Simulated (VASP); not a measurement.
# F2 in VASP: single point with PBEsol

Aim: the single point of F2 with PBEsol.

Everything below comes from runs of VASP 6.6.1. Logs are shortened: lines on timing, memory, paths and dates and some standing lists are left out, and cuts for length are marked.

## 1. The cell of the first run

The cell holds a molecule in a box, 2 atoms: a = 10.000 Å, b = 10.500 Å, c = 11.000 Å, α = 90.00°, β = 90.00°, γ = 90.00°.

## 2. Single point, PBEsol

File INCAR:

```
PREC     = Accurate       # precision mode
ENCUT    = 1010           # plane-wave cutoff, eV
EDIFF    = 1E-6           # SCF threshold, eV
ISMEAR   = 0              # smearing method
SIGMA    = 0.01           # smearing width, eV
LREAL    = False          # projectors in reciprocal space
LASPH    = True           # aspherical terms in the spheres
NELM     = 120            # most SCF steps
ALGO     = Normal         # electronic algorithm
ISIF     = 2              # what is computed and relaxed
LWAVE    = False          # write WAVECAR
LCHARG   = True           # write CHGCAR
GGA      = PS             # functional
LELF     = True           # ELF
LVHAR    = True         
NBANDS   = 14             # bands
GGA_COMPAT= False        
NELMDL   = -8
```

File KPOINTS:

```
regular mesh
0
Gamma
  1 1 1
```

File POSCAR:

```
F
1.0
   10.0000000000      0.0000000000      0.0000000000
    0.0000000000     10.5000000000      0.0000000000
    0.0000000000      0.0000000000     11.0000000000
F
2
Direct
    0.5000000000      0.5000000000      0.4364763404
    0.5000000000      0.5000000000      0.5635236596
```

Potentials or basis: VASP PAW PBE potentials, release 64 (F_h).

Started as:

```
$ cat potpaw_PBE.64/F_h/POTCAR > POTCAR
$ mpirun -np 1 vasp_gam > vasp.out
```

OUTCAR:

```text
PREC = Accurate
   ENCUT = 1010
   EDIFF = 1E-6
   ISMEAR = 0
   LREAL = False
   LASPH = True
   NELM = 120
   ISIF = 2
   GGA = PS
   NELMDL = -8

 ion  position               nearest neighbor table
   1  0.500  0.500  0.436-   2 1.40
   2  0.500  0.500  0.564-   1 1.40

  LATTYP: Found a simple orthorhombic cell.
 ALAT       =    10.0000000000
 B/A-ratio  =     1.0500000000
 C/A-ratio  =     1.1000000000

  Lattice vectors:

 A1 = (  10.0000000000,   0.0000000000,   0.0000000000)
 A2 = (   0.0000000000,  10.5000000000,   0.0000000000)
 A3 = (   0.0000000000,   0.0000000000,  11.0000000000)

Analysis of symmetry for initial positions (statically):
=====================================================================
 Subroutine PRICEL returns:
 Original cell was already a primitive cell.

 Routine SETGRP: Setting up the symmetry group for a
 simple orthorhombic supercell.

 Subroutine GETGRP returns: Found  8 space group operations
 (whereof  8 operations were pure point group operations)
 out of a pool of  8 trial point group operations.

The static configuration has the point symmetry D_2h.

Analysis of symmetry for dynamics (positions and initial velocities):
=====================================================================
 Subroutine PRICEL returns:
 Original cell was already a primitive cell.

 Routine SETGRP: Setting up the symmetry group for a
 simple orthorhombic supercell.

 Subroutine GETGRP returns: Found  8 space group operations
 (whereof  8 operations were pure point group operations)
 out of a pool of  8 trial point group operations.

The dynamic configuration has the point symmetry D_2h.

 Subroutine INISYM returns: Found  8 space group operations
 (whereof  8 operations are pure point group operations),
 and found     1 'primitive' translations

----------------------------------------------------------------------------------------

                                     Primitive cell

  volume of cell :    1155.0000

  direct lattice vectors                    reciprocal lattice vectors
    10.000000000  0.000000000  0.000000000     0.100000000  0.000000000  0.000000000
     0.000000000 10.500000000  0.000000000     0.000000000  0.095238095  0.000000000
     0.000000000  0.000000000 11.000000000     0.000000000  0.000000000  0.090909091

  length of vectors
    10.000000000 10.500000000 11.000000000     0.100000000  0.095238095  0.090909091

[... 55 lines left out ...]
   NELM   =    120;   NELMIN=  2; NELMDL= -8     # of ELM steps
   EDIFF  = 0.1E-05   stopping-criterion for ELM
   LREAL  =      F    real-space projection
   EDIFFG = 0.1E-04   stopping-criterion for IOM
   NSW    =      0    number of steps for IOM
   IBRION =     -1    ionic relax: 0-MD 1-quasi-New 2-CG
   NFREE  =      0    steps in history (QN), initial steepest desc. (CG)
   ISIF   =      2    stress and relaxation
   ISYM   =      2    0-nonsym 1-usesym 2-fastsym
   POTIM  = 0.5000    time-step for ionic-motion
   TEBEG  =    0.0;   TEEND  =   0.0 temperature during run
   PSTRESS=    0.0 pullay stress
   NELECT =      14.0000    total number of electrons
   NUPDOWN=      -1.0000    fix difference up-down
   EMIN   =  10.00;   EMAX   =-10.00  energy-range for DOS
   EFERMI =   0.00;   METHOD = LEGACY
   ISMEAR =     0;   SIGMA  =   0.01  broadening in eV -4-tet -1-fermi 0-gaus
   EFERMI_NEDOS =   21; number of points for ismear=-14 and -15
   IALGO  =     38    algorithm
   IMIX   =      4    mixing-type and parameters
     AMIX     =   0.40;   BMIX     =  1.00
     AMIX_MAG =   1.60;   BMIX_MAG =  1.00
  volume/ion in A,a.u.               =     577.50      3897.16
  Fermi-wavevector in a.u.,A,eV,Ry     =   0.376060  0.710650  1.924149  0.141421
  Thomas-Fermi vector in A             =   1.307622
   LORBIT       =      0    0 simple, 1 ext, 2 COOP (PROOUT), +10 PAW based schemes
   GGA     = PS    functional components
   LHFCALC =     F    Hartree Fock is set to
   AEXX    =    0.0000 exact exchange contribution
   IVDW    =     0    specifies the selected vdW correction
   LEPSILON=     F    determine dielectric tensor
   LRPA    =     F    only Hartree local field effects (RPA)
 non-spin polarized calculation
 Gauss-broadening in eV      SIGMA  =   0.01
  energy-cutoff  :     1010.00
  volume of cell :     1155.00
 maximum number of plane-waves:     42149
 NGX is ok and might be reduce to   108

 number of electron      14.0000007 magnetization

 Free energy of the ion-electron system (eV)
  ---------------------------------------------------
  ext. energy  EPLUGINS =         0.00000000
  ---------------------------------------------------
  free energy    TOTEN  =        -3.95568266 eV

  energy without entropy =       -3.95568266  energy(sigma->0) =       -3.95568266

 E-fermi :  -9.0720     XC(G=0):  -0.4530

 val. band max:       -9.1886704470   @ k =   0.0000   0.0000   0.0000
 cond. band min:      -5.4445423875   @ k =   0.0000   0.0000   0.0000
 fundamental gap:      3.7441280595
 Fermi energy:        -9.0719971793

 k-point     1 :       0.0000    0.0000    0.0000
  band No.  band energies     occupation
      1     -33.9957      2.00000
      2     -27.3257      2.00000
      3     -15.3829      2.00000
      4     -12.7563      2.00000
      5     -12.7563      2.00000
      6      -9.1887      2.00000
      7      -9.1887      2.00000
      8      -5.4445      0.00000
      9      -0.2181      0.00000
     10       1.0135      0.00000
     11       1.0344      0.00000
     12       1.1652      0.00000
     13       1.2874      0.00000
     14       1.2945      0.00000

------------------------ aborting loop because EDIFF is reached ----------------------------------------

  FORCE on cell =-STRESS in cart. coord.  units (eV):
  Direction    XX          YY          ZZ          XY          YZ          ZX
  --------------------------------------------------------------------------------------
  -------------------------------------------------------------------------------------
  Total       -0.0335674     -0.0347399      0.0493084     -0.0000000      0.0000000      0.0000000
  in kB       -0.0465636     -0.0481900      0.0683990     -0.0000000      0.0000000      0.0000000
  external PRESSURE =      -0.0087849 kB  Pullay stress =       0.0000000 kB

 VOLUME and BASIS-vectors are now :
 -----------------------------------------------------------------------------
  energy-cutoff  :     1010.00
  volume of cell :     1155.00
      direct lattice vectors                 reciprocal lattice vectors
    10.000000000  0.000000000  0.000000000     0.100000000  0.000000000  0.000000000
     0.000000000 10.500000000  0.000000000     0.000000000  0.095238095  0.000000000
     0.000000000  0.000000000 11.000000000     0.000000000  0.000000000  0.090909091

 POSITION                                       TOTAL-FORCE (eV/Angst)
 -----------------------------------------------------------------------------------
      5.00000      5.25000      4.80124         0.000000      0.000000     -0.057035
      5.00000      5.25000      6.19876         0.000000      0.000000      0.057035
 -----------------------------------------------------------------------------------
    total drift:                                0.000000      0.000000      0.000000

  FREE ENERGIE OF THE ION-ELECTRON SYSTEM (eV)
  ---------------------------------------------------
  free  energy   TOTEN  =        -3.9556826577 eV

  energy  without entropy=       -3.9556826577  energy(sigma->0) =       -3.95568266
```

stdout:

```text
POSCAR found type information on POSCAR F
 POSCAR found :  1 types and       2 ions
 scaLAPACK will be used
 -----------------------------------------------------------------------------
|                                                                             |
|                                                                             |
|     You enforced a specific xc type in the INCAR file but a different       |
|     I HOPE YOU KNOW WHAT YOU ARE DOING!                                     |
|                                                                             |
 -----------------------------------------------------------------------------

 LDA part: xc-table for (Slater+PW92), standard interpolation
 POSCAR, INCAR and KPOINTS ok, starting setup
 FFT: planning ... GRIDC
 FFT: planning ... GRID_SOFT
 FFT: planning ... GRID
 WAVECAR not read
 entering main loop
```

Run time: 4.5 min. Hardware: 1 thread of Intel Xeon Platinum 8259CL at 2.50GHz (Skylake/Cascade Lake), shared host; peak memory 1.8 GiB.

What came out:

- Free energy: -3.9557 eV
- Largest force: 0.057 eV/Å
- Gap between the frontier levels: 3.74 eV

Forces in eV/Å, atoms in the order of the input:
```
F    0.000  0.000 -0.057
F    0.000  0.000  0.057
```

Caveat: the PAW data sets were made with another functional, which shifts forces and pressure a little.
